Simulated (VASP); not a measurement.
A run of VASP 6.6.1 is set up as follows.

INCAR

```
  ALGO = Normal
  EDIFF = 1E-6
  ENCUT = 500
  GGA = PS
  GGA_COMPAT = F
  ISIF = 2
  ISMEAR = 0
  ISPIN = 2
  LASPH = T
  LCHARG = F
  LMAXMIX = 6
  LORBIT = 11
  LREAL = F
  LWAVE = F
  MAGMOM = 0.38 0
  NBANDS = 20
  NELM = 200
  PREC = Accurate
  SIGMA = 0.05
```

File KPOINTS:

```
k-points
0
Gamma
  6 6 6
```

The input POSCAR:

```
PaS
1.0
    0.0000000000      2.7412071241      2.7412071241
    2.7412071241      0.0000000000      2.7412071241
    2.7412071241      2.7412071241      0.0000000000
Pa S
1 1
Direct
    0.5000000000      0.5000000000      0.5000000000
    0.0000000000      0.0000000000      0.0000000000
```

Potentials or basis: VASP PAW PBE potentials, release 64 (Pa, S).

Command:

```sh
$ cat potpaw_PBE.64/Pa/POTCAR potpaw_PBE.64/S/POTCAR > POTCAR
$ mpirun -np 1 vasp_std > vasp.out
```

Question: Predict the net moment.

Answer: 0.44 μB per cell.

Question: Estimate the site moments.

Answer: Pa +0.36; S -0.01 μB.

Question: What does it give for the pressure?

Answer: -3.2 GPa.

Caveat: the cell stands under tension; a moment this small can come from the mesh or the smearing; the PAW data sets were made with another functional, which shifts forces and pressure a little.

Time and hardware: the PBEsol single point behind this (2 atoms in its input) took 59 s (wall time) on one MPI rank of Intel Xeon 8259CL. The host was shared with other jobs, which can slow a run.
